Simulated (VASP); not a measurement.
The system is Hg.

```
Hg
1.0
     2.92083    0.00000    0.00000
     0.00000    2.92083    0.00000
     0.00000    0.00000    2.92083
Hg
1
Direct
  0.00000 0.00000 0.00000
```

```yaml
Program: VASP 6.6.1
Task: relaxation of cell and atoms
Functional: revPBE
Potentials_or_basis: VASP PAW PBE potentials, release 64 (Hg_sv_GW)
Cutoff: 550 eV
k_mesh: 11 × 11 × 11
Occupations: fermi-dirac, width 0.1 eV
Spin: no spin polarisation
```

At the start: pressure 7.5 GPa; volume 24.92 Å³/atom.

Problem. Where does the relaxation end?

Solution. Over 4 steps the energy falls by 95.2 meV/atom and the volume is 30.23 Å³/atom (+21.3 %); space group Pm-3m (No. 221, to 0.1 Å) before and after.

Step by step:
| step | energy change (eV) | largest force (eV/Å) | pressure (GPa) | volume (Å³) |
| --- | --- | --- | --- | --- |
| 1 | 0.0000 | 0.0000 | 7.48 | 24.92 |
| 2 | -0.0936 | 0.0000 | 0.60 | 29.35 |
| 3 | -0.0950 | 0.0000 | -0.17 | 30.49 |
| 4 | -0.0952 | 0.0000 | -0.02 | 30.23 |

Final structure:
```
CELL_PARAMETERS angstrom
3.11505 0.00000 0.00000
0.00000 3.11505 0.00000
0.00000 0.00000 3.11505
ATOMIC_POSITIONS crystal
Hg 0.00000 0.00000 0.00000
```

Caveat: the volume moved by over 15 % at a fixed basis, so the end points are rough; the PAW data sets were made with another functional, which shifts forces and pressure a little.

Timing: the revPBE cell relaxation behind this took 84 s of wall time on one MPI rank of AMD EPYC 7R43 (Zen 3). The command was `mpirun -np 1 vasp_std > vasp.out`. The host was shared, so the time is rough.
